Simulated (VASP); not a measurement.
# BN in VASP: further runs

BN is run at these levels: PBE+D3(BJ); tasks: single point.

All numbers are computed with VASP 6.6.1; they aren't measurements. Logs are shortened: lines on timing, memory, paths and dates and some standing lists are left out, and cuts for length are marked.

## (1) The cell of the first run

The cell holds a slab with vacuum, 2 atoms: a = 2.562 Å, b = 2.562 Å, c = 28.000 Å, α = 90.00°, β = 90.00°, γ = 120.00°.

## (2) Single point, PBE+D3(BJ)

Contents of INCAR:

```
  PREC = Accurate
  ENCUT = 520
  EDIFF = 1E-6
  ISMEAR = 0
  SIGMA = 0.02
  LREAL = F
  LASPH = T
  NELM = 120
  ALGO = Normal
  ISIF = 2
  LWAVE = F
  LCHARG = F
  LDIPOL = T
  IDIPOL = 3
  DIPOL = 0.5 0.5 0.500
  GGA = PE
  IVDW = 12
  NBANDS = 11
  GGA_COMPAT = F
  NELMDL = -8
```

Contents of KPOINTS:

```
regular mesh
0
Gamma
  12 12 1
```

Contents of POSCAR:

```
BN
1.0
    2.5620000000      0.0000000000      0.0000000000
   -1.2810000000      2.2187570845      0.0000000000
    0.0000000000      0.0000000000     28.0000000000
B N
1 1
Direct
    0.3333333333      0.6666666667      0.5101964286
    0.6666666667      0.3333333333      0.4898035714
```

Potentials or basis: VASP PAW PBE potentials, release 64 (B, N).

Launch:

```bash
$ cat potpaw_PBE.64/B/POTCAR potpaw_PBE.64/N/POTCAR > POTCAR
$ mpirun -np 1 vasp_std > vasp.out
```

OUTCAR:

```text
PREC = Accurate
   ENCUT = 520
   EDIFF = 1E-6
   ISMEAR = 0
   LREAL = F
   LASPH = T
   NELM = 120
   ISIF = 2
   GGA = PE
   IVDW = 12
   NELMDL = -8
 IVDW          = 12

 ion  position               nearest neighbor table
   1  0.333  0.667  0.510-   2 1.59   2 1.59   2 1.59
   2  0.667  0.333  0.490-   1 1.59   1 1.59   1 1.59

  LATTYP: Found a hexagonal cell.
 ALAT       =     2.5620000000
 C/A-ratio  =    10.9289617486

  Lattice vectors:

 A1 = (   2.5620000000,   0.0000000000,   0.0000000000)
 A2 = (  -1.2810000000,   2.2187570845,   0.0000000000)
 A3 = (   0.0000000000,   0.0000000000,  28.0000000000)

Analysis of symmetry for initial positions (statically):
=====================================================================
 Subroutine PRICEL returns:
 Original cell was already a primitive cell.

 Routine SETGRP: Setting up the symmetry group for a
 hexagonal supercell.

 Subroutine GETGRP returns: Found  6 space group operations
 (whereof  6 operations were pure point group operations)
 out of a pool of 24 trial point group operations.

The static configuration has the point symmetry C_3v.

Analysis of symmetry for dynamics (positions and initial velocities):
=====================================================================
 Subroutine PRICEL returns:
 Original cell was already a primitive cell.

 Routine SETGRP: Setting up the symmetry group for a
 hexagonal supercell.

 Subroutine GETGRP returns: Found  6 space group operations
 (whereof  6 operations were pure point group operations)
 out of a pool of 24 trial point group operations.

The dynamic configuration has the point symmetry C_3v.

 Subroutine INISYM returns: Found  6 space group operations
 (whereof  6 operations are pure point group operations),
 and found     1 'primitive' translations

----------------------------------------------------------------------------------------

                                     Primitive cell

  volume of cell :     159.1648

  direct lattice vectors                    reciprocal lattice vectors
     2.562000000  0.000000000  0.000000000     0.390320062  0.225351393  0.000000000
    -1.281000000  2.218757084  0.000000000     0.000000000  0.450702786  0.000000000
     0.000000000  0.000000000 28.000000000     0.000000000  0.000000000  0.035714286

  length of vectors
     2.562000000  2.562000000 28.000000000     0.450702786  0.450702786  0.035714286

  position of ions in fractional coordinates (direct lattice)
     0.333333333  0.666666667  0.510196429
     0.666666667  0.333333333  0.489803571

  ion indices of the primitive-cell ions
   primitive index   ion index
                 1           1
                 2           2

----------------------------------------------------------------------------------------

 KPOINTS: regular mesh

Automatic generation of k-mesh.
 Grid dimensions read from file:
 generate k-points for:   12   12    1

 Generating k-lattice:

  Cartesian coordinates                     Fractional coordinates (reciprocal lattice)
     0.032526672  0.018779283  0.000000000     0.083333333  0.000000000  0.000000000
     0.000000000  0.037558566  0.000000000     0.000000000  0.083333333  0.000000000
     0.000000000  0.000000000  0.035714286     0.000000000  0.000000000  1.000000000

  Length of vectors
     0.037558566  0.037558566  0.035714286

  Shift w.r.t. Gamma in fractional coordinates (k-lattice)
     0.000000000  0.000000000  0.000000000

 Subroutine IBZKPT returns following result:
 ===========================================

 Found     19 irreducible k-points:

 Following reciprocal coordinates:
            Coordinates               Weight
  0.000000  0.000000  0.000000      1.000000
  0.083333  0.000000  0.000000      6.000000
  0.166667  0.000000  0.000000      6.000000
  0.250000 -0.000000  0.000000      6.000000
  0.333333  0.000000  0.000000      6.000000
  0.416667 -0.000000  0.000000      6.000000
[... 11 lines left out ...]
  0.333333  0.250000  0.000000     12.000000
  0.333333  0.333333  0.000000      2.000000
   k-points           NKPTS =     19   k-points in BZ     NKDIM =     19   number of bands    NBANDS=     11
   number of dos      NEDOS =    301   number of ions     NIONS =      2
   total plane-waves  NPLWV =  84000
   dimension x,y,z NGX =    20 NGY =   20 NGZ =  210
   dimension x,y,z NGXF=    40 NGYF=   40 NGZF=  420
   ions per type =               1   1
   NGX,Y,Z   is equivalent  to a cutoff of  12.98, 12.98, 12.47 a.u.
   NGXF,Y,Z  is equivalent  to a cutoff of  25.96, 25.96, 24.94 a.u.
 SYSTEM =  unknown system
   PREC   = accura    normal or accurate (medium, high low for compatibility)
   ISTART =      0    job   : 0-new  1-cont  2-samecut
   ICHARG =      2    charge: 1-file 2-atom 10-const
   ISPIN  =      1    spin polarized calculation?
   LNONCOLLINEAR =      F non collinear calculations
   LSORBIT =      F    spin-orbit coupling
   LASPH  =      T    aspherical Exc in radial PAW
   ENCUT  =  520.0 eV  38.22 Ry    6.18 a.u.   4.76  4.76 52.06*2*pi/ulx,y,z
   NELM   =    120;   NELMIN=  2; NELMDL= -8     # of ELM steps
   EDIFF  = 0.1E-05   stopping-criterion for ELM
   LREAL  =      F    real-space projection
   EDIFFG = 0.1E-04   stopping-criterion for IOM
   NSW    =      0    number of steps for IOM
   IBRION =     -1    ionic relax: 0-MD 1-quasi-New 2-CG
   NFREE  =      0    steps in history (QN), initial steepest desc. (CG)
   ISIF   =      2    stress and relaxation
   ISYM   =      2    0-nonsym 1-usesym 2-fastsym
   POTIM  = 0.5000    time-step for ionic-motion
   TEBEG  =    0.0;   TEEND  =   0.0 temperature during run
   PSTRESS=    0.0 pullay stress
   NELECT =       8.0000    total number of electrons
   NUPDOWN=      -1.0000    fix difference up-down
   EMIN   =  10.00;   EMAX   =-10.00  energy-range for DOS
   EFERMI =   0.00;   METHOD = LEGACY
   ISMEAR =     0;   SIGMA  =   0.02  broadening in eV -4-tet -1-fermi 0-gaus
   EFERMI_NEDOS =   21; number of points for ismear=-14 and -15
   IALGO  =     38    algorithm
   IMIX   =      4    mixing-type and parameters
     AMIX     =   0.40;   BMIX     =  1.00
     AMIX_MAG =   1.60;   BMIX_MAG =  1.00
  volume/ion in A,a.u.               =      79.58       537.05
  Fermi-wavevector in a.u.,A,eV,Ry     =   0.604165  1.141707  4.966342  0.365016
  Thomas-Fermi vector in A             =   1.657417
   LORBIT       =      0    0 simple, 1 ext, 2 COOP (PROOUT), +10 PAW based schemes
   GGA     = PE    functional components
   LHFCALC =     F    Hartree Fock is set to
   AEXX    =    0.0000 exact exchange contribution
   IVDW    =    12    specifies the selected vdW correction
   LEPSILON=     F    determine dielectric tensor
   LRPA    =     F    only Hartree local field effects (RPA)
 non-spin polarized calculation
 Gauss-broadening in eV      SIGMA  =   0.02
  energy-cutoff  :      520.00
  volume of cell :      159.16
 maximum number of plane-waves:      4316
 NGX is ok and might be reduce to    20
   NGX =  9   NGY =  9   NGZ =105

 dipolmoment           0.000000      0.000000      0.000000 electrons x Angstroem

 number of electron       8.0000001 magnetization

 dipolmoment           0.000000      0.000000     -0.096982 electrons x Angstroem

 Free energy of the ion-electron system (eV)
  ---------------------------------------------------
  ext. energy  EPLUGINS =         0.00000000
  ---------------------------------------------------
  free energy    TOTEN  =       -15.20772938 eV

  energy without entropy =      -15.20772938  energy(sigma->0) =      -15.20772938

 E-fermi :  -4.4385     XC(G=0):  -1.6125

 val. band max:       -4.5474510135   @ k =   0.0000   0.0000   0.0000
 cond. band min:      -2.8228499651   @ k =   0.0000   0.0000   0.0000
 fundamental gap:      1.7246010484
 Fermi energy:        -4.4384957588

 k-point     1 :       0.0000    0.0000    0.0000
  band No.  band energies     occupation
      1     -21.5192      2.00000
      2      -9.8994      2.00000
      3      -4.5475      2.00000
      4      -4.5475      2.00000
      5      -2.8228      0.00000
      6      -0.5464      0.00000
      7      -0.0735      0.00000
      8       0.8856      0.00000
      9       2.0063      0.00000
     10       2.4885      0.00000
     11       2.7982      0.00000

 k-point     2 :       0.0833    0.0000    0.0000
  band No.  band energies     occupation
      1     -21.3837      2.00000
      2      -9.7392      2.00000
      3      -5.1927      2.00000
      4      -4.7797      2.00000
      5      -2.6610      0.00000
      6      -0.3397      0.00000
      7       0.1297      0.00000
      8       1.0891      0.00000
      9       2.2151      0.00000
     10       2.6793      0.00000
     11       3.0069      0.00000

 k-point     3 :       0.1667    0.0000    0.0000
  band No.  band energies     occupation
      1     -20.9849      2.00000
      2      -9.2694      2.00000
      3      -6.7301      2.00000
      4      -5.3466      2.00000
      5      -2.2794      0.00000
      6       0.2741      0.00000
      7       0.7330      0.00000
      8       1.6922      0.00000
      9       2.8376      0.00000
     10       3.2269      0.00000
     11       3.6319      0.00000
[... 197 lines left out ...]
 k-point    18 :       0.3333    0.2500    0.0000
  band No.  band energies     occupation
      1     -18.0246      2.00000
      2     -11.5908      2.00000
      3      -9.8885      2.00000
      4      -5.5710      2.00000
      5      -1.9009      0.00000
      6       3.7982      0.00000
      7       6.3169      0.00000
      8       7.3482      0.00000
      9       7.7735      0.00000
     10       8.5902      0.00000
     11       9.1625      0.00000

 k-point    19 :       0.3333    0.3333    0.0000
  band No.  band energies     occupation
      1     -17.8361      2.00000
      2     -11.1236      2.00000
      3     -10.8487      2.00000
      4      -5.3283      2.00000
      5      -1.9080      0.00000
      6       3.5687      0.00000
      7       6.7951      0.00000
      8       9.1217      0.00000
      9       9.1960      0.00000
     10       9.6053      0.00000
     11       9.8263      0.00000

------------------------ aborting loop because EDIFF is reached ----------------------------------------

 vacuum level on the upper side and lower side of the slab       (xc-potential included)        -1.523         1.505

 Edisp (eV)   -0.14607

 E8    (eV) :    -0.0469

  FORCE on cell =-STRESS in cart. coord.  units (eV):
  Direction    XX          YY          ZZ          XY          YZ          ZX
  --------------------------------------------------------------------------------------
  -------------------------------------------------------------------------------------
  Total      -1.93769    -1.93769    -4.63808     0.00000     0.00000    -0.00000
  in kB     -19.50512   -19.50512   -46.68763     0.00000     0.00000    -0.00000
  external pressure =      -28.57 kB  Pullay stress =        0.00 kB

 VOLUME and BASIS-vectors are now :
 -----------------------------------------------------------------------------
  energy-cutoff  :      520.00
  volume of cell :      159.16
      direct lattice vectors                 reciprocal lattice vectors
     2.562000000  0.000000000  0.000000000     0.390320062  0.225351393  0.000000000
    -1.281000000  2.218757084  0.000000000     0.000000000  0.450702786  0.000000000
     0.000000000  0.000000000 28.000000000     0.000000000  0.000000000  0.035714286

 POSITION                                       TOTAL-FORCE (eV/Angst)
 -----------------------------------------------------------------------------------
     -0.00000      1.47917     14.28550        -0.000000     -0.000000     -8.103671
      1.28100      0.73959     13.71450         0.000000      0.000000      8.103671
 -----------------------------------------------------------------------------------
    total drift:                               -0.000000      0.000000      0.000026

  FREE ENERGIE OF THE ION-ELECTRON SYSTEM (eV)
  ---------------------------------------------------
  free  energy   TOTEN  =       -15.3538012182 eV

  energy  without entropy=      -15.3538012182  energy(sigma->0) =      -15.35380122

 vacuum level on the upper side and lower side of the slab        -0.604         2.485
```

It took 41 s on 1 thread of Intel Xeon 6975P-C (Granite Rapids), shared host; peak memory 0.27 GiB.

What came out:

| Item | Value |
| --- | --- |
| Free energy | -15.3538 eV |
| Largest force | 8.104 eV/Å |
| Band gap on the k mesh | 1.72 eV, direct |
| Dispersion energy per atom | -0.073 eV |

Forces on the atoms (eV/Å):
```
B    0.000  0.000 -8.104
N    0.000  0.000  8.104
```

(Part 1 of 2 ends here.)
